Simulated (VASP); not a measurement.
# Ti6AlSiC4 (Amm2) in VASP: single point with PBEsol

Aim: the single point of Ti6AlSiC4 with PBEsol.

All numbers are computed with VASP 6.6.1; they aren't measurements. Logs are shortened: lines on timing, memory, paths and dates and some standing lists are left out, and cuts for length are marked.

## (1) The cell of the first run

The structure is orthorhombic, space group Amm2 (No. 38). The conventional cell has a = 18.049 Å, b = 3.043 Å, c = 5.281 Å, α = 90.00°, β = 90.00°, γ = 90.00°. Within 3.1 Å of Ti (site symmetry m) lie 6 C at 2.16 to 2.18 Å and 12 Ti at 2.94 to 3.05 Å. Ti (site symmetry m) has 3 C at 2.07 to 2.08 Å and 3 Si at 2.69 Å within 2.7 Å. Ti (site symmetry m) has 3 C at 2.06 Å within 2.7 Å. Within 3.6 Å of Si (site symmetry mm2) lie 6 Ti at 2.69 Å and 6 Si at 3.04 to 3.05 Å and 6 C at 3.59 to 3.60 Å. Al (site symmetry mm2) has 6 Ti at 2.87 Å and 6 Al at 3.04 to 3.05 Å and 6 C at 3.77 to 3.78 Å within 3.8 Å. C (site symmetry m) has 6 Ti at 2.06 to 2.18 Å within 2.7 Å. C (site symmetry m) has 6 Ti at 2.07 to 2.17 Å within 2.7 Å.

## (2) Single point, PBEsol

The input, INCAR:

```
SYSTEM = Ti6AlSiC4
  PREC = Accurate
  ENCUT = 520
  EDIFF = 1E-6
  ISMEAR = 0
  SIGMA = 0.1
  LREAL = Auto
  LASPH = .True.
  NELM = 100
  ALGO = Normal
  ISIF = 2
  LWAVE = .False.
  LCHARG = .True.
  GGA = PS
  LELF = .True.
  LVHAR = .True.
  NBANDS = 113
```

The input, KPOINTS:

```
Automatic mesh
0
Gamma
  8 8 1
  0 0 0
```

The input, POSCAR:

```
Ti6AlSiC4
1.0
    3.0429630336      0.0000000000      0.0000000000
   -3.0429630336      5.2813329852      0.0000000000
    0.0000000000      0.0000000000     18.0488535254
Ti Si Al C
12 2 2 8
Direct
    0.0000203539      0.0000203539      0.0064352759
    0.0000203539      0.5000203539      0.0064352759
    0.0000203539      0.0000203539      0.4935647241
    0.0000203539      0.5000203539      0.4935647241
    0.3332288751      0.3332288751      0.1371786838
    0.3332288751      0.8332288751      0.1371786838
    0.6668147305      0.1668147305      0.6241622834
    0.6668147305      0.6668147305      0.6241622834
    0.3332288751      0.3332288751      0.3628213162
    0.3332288751      0.8332288751      0.3628213162
    0.6668147305      0.1668147305      0.8758377166
    0.6668147305      0.6668147305      0.8758377166
    0.0007737416      0.0007737416      0.2500000000
    0.0007737416      0.5007737416      0.2500000000
   -0.0006221210     -0.0006221210      0.7500000000
   -0.0006221210      0.4993778790      0.7500000000
    0.3332494787      0.3332494787      0.5649592872
    0.3332494787      0.8332494787      0.5649592872
    0.6666107514      0.1666107514      0.0762394635
    0.6666107514      0.6666107514      0.0762394635
    0.3332494787      0.3332494787      0.9350407128
    0.3332494787      0.8332494787      0.9350407128
    0.6666107514      0.1666107514      0.4237605365
    0.6666107514      0.6666107514      0.4237605365
```

Potentials or basis: VASP PAW PBE potentials, release 64 (Ti_sv, Si, Al, C).

Command:

```
$ cat potpaw_PBE.64/Ti_sv/POTCAR potpaw_PBE.64/Si/POTCAR potpaw_PBE.64/Al/POTCAR potpaw_PBE.64/C/POTCAR > POTCAR
$ mpirun -np 1 vasp_std > vasp.out
```

OUTCAR:

```text
SYSTEM = Ti6AlSiC4
   PREC = Accurate
   ENCUT = 520
   EDIFF = 1E-6
   ISMEAR = 0
   LREAL = Auto
   LASPH = .True.
   NELM = 100
   ISIF = 2
   GGA = PS

 ion  position               nearest neighbor table
   1  0.000  0.000  0.006-  19 2.16  19 2.16  20 2.17  22 2.18  22 2.18  21 2.18
   2  0.000  0.500  0.006-  20 2.16  20 2.16  19 2.17  21 2.18  21 2.18  22 2.18
   3  0.000  0.000  0.494-  23 2.16  23 2.16  24 2.17  18 2.18  18 2.18  17 2.18
   4  0.000  0.500  0.494-  24 2.16  24 2.16  23 2.17  17 2.18  17 2.18  18 2.18
   5  0.333  0.333  0.137-  19 2.07  19 2.07  20 2.08  13 2.69  14 2.69  14 2.69
   6  0.333  0.833  0.137-  20 2.07  20 2.07  19 2.08  14 2.69  13 2.69  13 2.69
   7  0.667  0.167  0.624-  17 2.06  17 2.06  18 2.06  16 2.87  15 2.87  15 2.87
   8  0.667  0.667  0.624-  18 2.06  18 2.06  17 2.06  15 2.87  16 2.87  16 2.87
   9  0.333  0.333  0.363-  23 2.07  23 2.07  24 2.08  13 2.69  14 2.69  14 2.69
  10  0.333  0.833  0.363-  24 2.07  24 2.07  23 2.08  14 2.69  13 2.69  13 2.69
  11  0.667  0.167  0.876-  21 2.06  21 2.06  22 2.06  16 2.87  15 2.87  15 2.87
  12  0.667  0.667  0.876-  22 2.06  22 2.06  21 2.06  15 2.87  16 2.87  16 2.87
  13  0.001  0.001  0.250-   5 2.69   9 2.69   6 2.69  10 2.69   6 2.69  10 2.69  14 3.05  14 3.05
                            14 3.05  14 3.05
  14  0.001  0.501  0.250-   6 2.69  10 2.69   9 2.69   5 2.69   5 2.69   9 2.69  13 3.05  13 3.05
                            13 3.05  13 3.05
  15  0.999  0.999  0.750-   8 2.87  12 2.87   7 2.87   7 2.87  11 2.87  11 2.87  16 3.05  16 3.05
                            16 3.05  16 3.05
  16  0.999  0.499  0.750-   7 2.87  11 2.87   8 2.87   8 2.87  12 2.87  12 2.87  15 3.05  15 3.05
                            15 3.05  15 3.05
  17  0.333  0.333  0.565-   7 2.06   7 2.06   8 2.06   4 2.18   4 2.18   3 2.18
  18  0.333  0.833  0.565-   8 2.06   8 2.06   7 2.06   3 2.18   3 2.18   4 2.18
  19  0.667  0.167  0.076-   5 2.07   5 2.07   6 2.08   1 2.16   1 2.16   2 2.17
  20  0.667  0.667  0.076-   6 2.07   6 2.07   5 2.08   2 2.16   2 2.16   1 2.17
  21  0.333  0.333  0.935-  11 2.06  11 2.06  12 2.06   2 2.18   2 2.18   1 2.18
  22  0.333  0.833  0.935-  12 2.06  12 2.06  11 2.06   1 2.18   1 2.18   2 2.18
  23  0.667  0.167  0.424-   9 2.07   9 2.07  10 2.08   3 2.16   3 2.16   4 2.17
  24  0.667  0.667  0.424-  10 2.07  10 2.07   9 2.08   4 2.16   4 2.16   3 2.17

  LATTYP: Found a simple orthorhombic cell.
 ALAT       =     3.0429630336
 B/A-ratio  =     1.7355889398
 C/A-ratio  =     5.9313416976

  Lattice vectors:

 A1 = (   3.0429630336,   0.0000000000,   0.0000000000)
 A2 = (   0.0000000000,   5.2813329852,   0.0000000000)
 A3 = (   0.0000000000,   0.0000000000,  18.0488535254)

Analysis of symmetry for initial positions (statically):
=====================================================================
 Subroutine PRICEL returns following result:

  LATTYP: Found a base centered orthorhombic cell.
 ALAT       =     3.0429630336
 B/A-ratio  =     1.7355889398
 C/A-ratio  =     5.9313416976

  Lattice vectors:

 A1 = (   1.5214815168,  -2.6406664926,   0.0000000000)
 A2 = (   1.5214815168,   2.6406664926,   0.0000000000)
 A3 = (   0.0000000000,   0.0000000000,  18.0488535254)

   2 primitive cells build up your supercell.

 Routine SETGRP: Setting up the symmetry group for a
 simple orthorhombic supercell.

 Subroutine GETGRP returns: Found  4 space group operations
 (whereof  2 operations were pure point group operations)
 out of a pool of  8 trial point group operations.

The static configuration has the point symmetry C_1h.
 The point group associated with its full space group is C_2v.

Analysis of symmetry for dynamics (positions and initial velocities):
=====================================================================
 Subroutine PRICEL returns following result:

  LATTYP: Found a base centered orthorhombic cell.
 ALAT       =     3.0429630336
 B/A-ratio  =     1.7355889398
 C/A-ratio  =     5.9313416976

  Lattice vectors:

 A1 = (   1.5214815168,  -2.6406664926,   0.0000000000)
 A2 = (   1.5214815168,   2.6406664926,   0.0000000000)
 A3 = (   0.0000000000,   0.0000000000,  18.0488535254)

   2 primitive cells build up your supercell.

 Routine SETGRP: Setting up the symmetry group for a
 simple orthorhombic supercell.

 Subroutine GETGRP returns: Found  4 space group operations
 (whereof  2 operations were pure point group operations)
 out of a pool of  8 trial point group operations.

The dynamic configuration has the point symmetry C_1h.
 The point group associated with its full space group is C_2v.

 Subroutine INISYM returns: Found  4 space group operations
 (whereof  2 operations are pure point group operations),
 and found     2 'primitive' translations
[... 51 lines left out ...]

 Generating k-lattice:

  Cartesian coordinates                     Fractional coordinates (reciprocal lattice)
     0.041078383  0.023668267  0.000000000     0.125000000  0.000000000  0.000000000
     0.000000000  0.023668267  0.000000000     0.000000000  0.125000000  0.000000000
     0.000000000  0.000000000  0.055405181     0.000000000  0.000000000  1.000000000

  Length of vectors
     0.047409075  0.023668267  0.055405181

  Shift w.r.t. Gamma in fractional coordinates (k-lattice)
     0.000000000  0.000000000  0.000000000

 Subroutine IBZKPT returns following result:
 ===========================================

 Found     25 irreducible k-points:

 Following reciprocal coordinates:
            Coordinates               Weight
  0.000000  0.000000  0.000000      1.000000
  0.125000  0.000000  0.000000      4.000000
  0.250000  0.000000  0.000000      4.000000
  0.375000  0.000000  0.000000      4.000000
  0.500000  0.000000  0.000000      1.000000
  0.000000  0.125000  0.000000      2.000000
[... 16 lines left out ...]
 -0.375000  0.375000  0.000000      2.000000
  0.000000  0.500000  0.000000      1.000000
   k-points           NKPTS =     25   k-points in BZ     NKDIM =     25   number of bands    NBANDS=    113
   number of dos      NEDOS =    301   number of ions     NIONS =     24
   total plane-waves  NPLWV = 161280
   dimension x,y,z NGX =    24 NGY =   48 NGZ =  140
   dimension x,y,z NGXF=    48 NGYF=   96 NGZF=  280
   ions per type =              12   2   2   8
   NGX,Y,Z   is equivalent  to a cutoff of  13.11, 13.09, 12.90 a.u.
   NGXF,Y,Z  is equivalent  to a cutoff of  26.22, 26.18, 25.79 a.u.
 SYSTEM =  Ti6AlSiC4
   PREC   = accura    normal or accurate (medium, high low for compatibility)
   ISTART =      0    job   : 0-new  1-cont  2-samecut
   ICHARG =      2    charge: 1-file 2-atom 10-const
   ISPIN  =      1    spin polarized calculation?
   LNONCOLLINEAR =      F non collinear calculations
   LSORBIT =      F    spin-orbit coupling
   LASPH  =      T    aspherical Exc in radial PAW
   ENCUT  =  520.0 eV  38.22 Ry    6.18 a.u.   5.66 11.33 33.56*2*pi/ulx,y,z
   NELM   =    100;   NELMIN=  2; NELMDL= -5     # of ELM steps
   EDIFF  = 0.1E-05   stopping-criterion for ELM
   LREAL  =      T    real-space projection
   EDIFFG = 0.1E-04   stopping-criterion for IOM
   NSW    =      0    number of steps for IOM
   IBRION =     -1    ionic relax: 0-MD 1-quasi-New 2-CG
   NFREE  =      0    steps in history (QN), initial steepest desc. (CG)
   ISIF   =      2    stress and relaxation
   ISYM   =      2    0-nonsym 1-usesym 2-fastsym
   POTIM  = 0.5000    time-step for ionic-motion
   TEBEG  =    0.0;   TEEND  =   0.0 temperature during run
   PSTRESS=    0.0 pullay stress
   NELECT =     190.0000    total number of electrons
   NUPDOWN=      -1.0000    fix difference up-down
   EMIN   =  10.00;   EMAX   =-10.00  energy-range for DOS
   EFERMI =   0.00;   METHOD = LEGACY
   ISMEAR =     0;   SIGMA  =   0.10  broadening in eV -4-tet -1-fermi 0-gaus
   EFERMI_NEDOS =   21; number of points for ismear=-14 and -15
   IALGO  =     38    algorithm
   IMIX   =      4    mixing-type and parameters
     AMIX     =   0.40;   BMIX     =  1.00
     AMIX_MAG =   1.60;   BMIX_MAG =  1.00
  volume/ion in A,a.u.               =      12.09        81.56
  Fermi-wavevector in a.u.,A,eV,Ry     =   1.421770  2.686756 27.503233  2.021431
  Thomas-Fermi vector in A             =   2.542545
   LORBIT       =      0    0 simple, 1 ext, 2 COOP (PROOUT), +10 PAW based schemes
   GGA     = PS    functional components
   LHFCALC =     F    Hartree Fock is set to
   AEXX    =    0.0000 exact exchange contribution
   IVDW    =     0    specifies the selected vdW correction
   LEPSILON=     F    determine dielectric tensor
   LRPA    =     F    only Hartree local field effects (RPA)
 non-spin polarized calculation
 Gauss-broadening in eV      SIGMA  =   0.10
  energy-cutoff  :      520.00
  volume of cell :      290.06
 maximum number of plane-waves:      7853
   NGX = 11   NGY = 23   NGZ = 67

 number of electron     189.9999973 magnetization

 Free energy of the ion-electron system (eV)
  ---------------------------------------------------
  ext. energy  EPLUGINS =         0.00000000
  ---------------------------------------------------
  free energy    TOTEN  =      -217.92087063 eV

  energy without entropy =     -217.88626950  energy(sigma->0) =     -217.90357006

 E-fermi :   9.0077     XC(G=0): -12.1415

 val. band max:        9.0062632639   @ k =   0.1250   0.1250   0.0000
 cond. band min:       9.0228014631   @ k =  -0.3750   0.3750   0.0000
 fundamental gap:      0.0165381992
 Fermi energy:         9.0077268703

 k-point     1 :       0.0000    0.0000    0.0000
  band No.  band energies     occupation
      1     -47.3769      2.00000
      2     -47.3767      2.00000
      3     -47.3160      2.00000
      4     -47.3159      2.00000
      5     -47.3078      2.00000
      6     -47.3075      2.00000
[... 2629 lines left out ...]
    106      10.6055      0.00000
    107      10.7196      0.00000

 [... further k-points ...]

 [bands above 107 left out]

------------------------ aborting loop because EDIFF is reached ----------------------------------------

  FORCE on cell =-STRESS in cart. coord.  units (eV):
  Direction    XX          YY          ZZ          XY          YZ          ZX
  --------------------------------------------------------------------------------------
  -------------------------------------------------------------------------------------
  Total        0.3298566      0.2114698      0.3254473      0.0000000      0.0000000      0.0000000
  in kB        1.8219897      1.1680704      1.7976344      0.0000000      0.0000000      0.0000000
  external PRESSURE =       1.5958982 kB  Pullay stress =       0.0000000 kB

 VOLUME and BASIS-vectors are now :
 -----------------------------------------------------------------------------
  energy-cutoff  :      520.00
  volume of cell :      290.06
      direct lattice vectors                 reciprocal lattice vectors
     3.042963034  0.000000000  0.000000000     0.328627062  0.189346137  0.000000000
    -3.042963034  5.281332985  0.000000000     0.000000000  0.189346137  0.000000000
     0.000000000  0.000000000 18.048853525     0.000000000  0.000000000  0.055405181

 POSITION                                       TOTAL-FORCE (eV/Angst)
 -----------------------------------------------------------------------------------
      0.00000      0.00011      0.11615         0.000000     -0.002466     -0.005729
     -1.52148      2.64077      0.11615         0.000000     -0.002466     -0.005729
      0.00000      0.00011      8.90828         0.000000     -0.002466      0.005729
     -1.52148      2.64077      8.90828         0.000000     -0.002466      0.005729
      0.00000      1.75989      2.47592        -0.000000      0.005758      0.024927
     -1.52148      4.40056      2.47592        -0.000000      0.005758      0.024927
[... 16 lines left out ...]
      1.52148      0.87993      7.64839         0.000000     -0.000542     -0.036401
      0.00000      3.52059      7.64839         0.000000     -0.000542     -0.036401
 -----------------------------------------------------------------------------------
    total drift:                                0.000000      0.016700     -0.000000

  FREE ENERGIE OF THE ION-ELECTRON SYSTEM (eV)
  ---------------------------------------------------
  free  energy   TOTEN  =      -217.9208706250 eV

  energy  without entropy=     -217.8862694988  energy(sigma->0) =     -217.90357006
```

Run time: 25 min. Hardware: 1 thread of Intel Xeon 6975P-C (Granite Rapids), shared host; peak memory 0.72 GiB.

What came out:

| Item | Value |
| --- | --- |
| Free energy | -217.9209 eV |
| Pressure | 0.2 GPa |
| Largest force | 0.043 eV/Å |
| Band gap on the k mesh | zero (bands 95 and 96 overlap by 1.45 eV) |

Forces in eV/Å, atoms in the order of the input:
```
Ti   0.000 -0.002 -0.006
Ti   0.000 -0.002 -0.006
Ti   0.000 -0.002  0.006
Ti   0.000 -0.002  0.006
Ti   0.000  0.006  0.025
Ti   0.000  0.006  0.025
Ti   0.000 -0.008  0.042
Ti   0.000 -0.008  0.042
Ti   0.000  0.006 -0.025
Ti   0.000  0.006 -0.025
Ti   0.000 -0.008 -0.042
Ti   0.000 -0.008 -0.042
Si   0.000 -0.003  0.000
Si   0.000 -0.003  0.000
Al   0.000  0.000  0.000
Al   0.000  0.000  0.000
C    0.000  0.006 -0.011
C    0.000  0.006 -0.011
C    0.000 -0.001  0.036
C    0.000 -0.001  0.036
C    0.000  0.006  0.011
C    0.000  0.006  0.011
C    0.000 -0.001 -0.036
C    0.000 -0.001 -0.036
```

Caveat: the PAW data sets were made with another functional, which shifts forces and pressure a little.
